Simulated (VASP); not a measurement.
A run of VASP 6.6.1 is set up as follows.

The input INCAR:

```
SYSTEM = WS2
  PREC = Accurate
  ENCUT = 500
  EDIFF = 1E-6
  ISMEAR = -1
  SIGMA = 0.02
  LREAL = .False.
  LASPH = .True.
  NELM = 120
  ALGO = Normal
  ISIF = 2
  LWAVE = .False.
  LCHARG = .False.
  GGA = CA
  NBANDS = 20
  GGA_COMPAT = .False.
```

Contents of KPOINTS:

```
Automatic mesh
0
Gamma
  6 6 4
  0 0 0
```

POSCAR

```
WS2
1.0
    3.2287644061      0.0000000000      0.0000000000
   -1.6143822031      2.7961919985      0.0000000000
    0.0000000000      0.0000000000      5.9936451124
W S
1 2
Direct
    0.0000000000      0.0000000000      0.0000000000
    0.3333333333      0.6666666667      0.2566832689
    0.6666666667      0.3333333333      0.7433167311
```

Potentials or basis: VASP PAW LDA potentials, release 64 (W_sv, S).

Command:

```sh
$ cat potpaw_LDA.64/W_sv/POTCAR potpaw_LDA.64/S/POTCAR > POTCAR
$ mpirun -np 1 vasp_std > vasp.out
```

Predict the pressure.

-4.6 GPa.

What does it give for the band gap on the k mesh?

Zero (bands 13 and 14 overlap by 1.34 eV).

Forces in eV/Å, atoms in the order of the input:
```
W    0.000  0.000  0.000
S    0.000  0.000 -0.118
S    0.000  0.000  0.118
```

Caveat: the k points lie up to 0.37 Å⁻¹ apart, too coarse for converged energies and pressures of a metal; spin-orbit coupling is left out, which moves the levels of the heavy elements.

Time and hardware: the LDA single point behind this (3 atoms in its input) needed 19 s (wall time) on one MPI rank of AMD EPYC 7R43 (Zen 3). The host was shared with other jobs, which can slow a run.
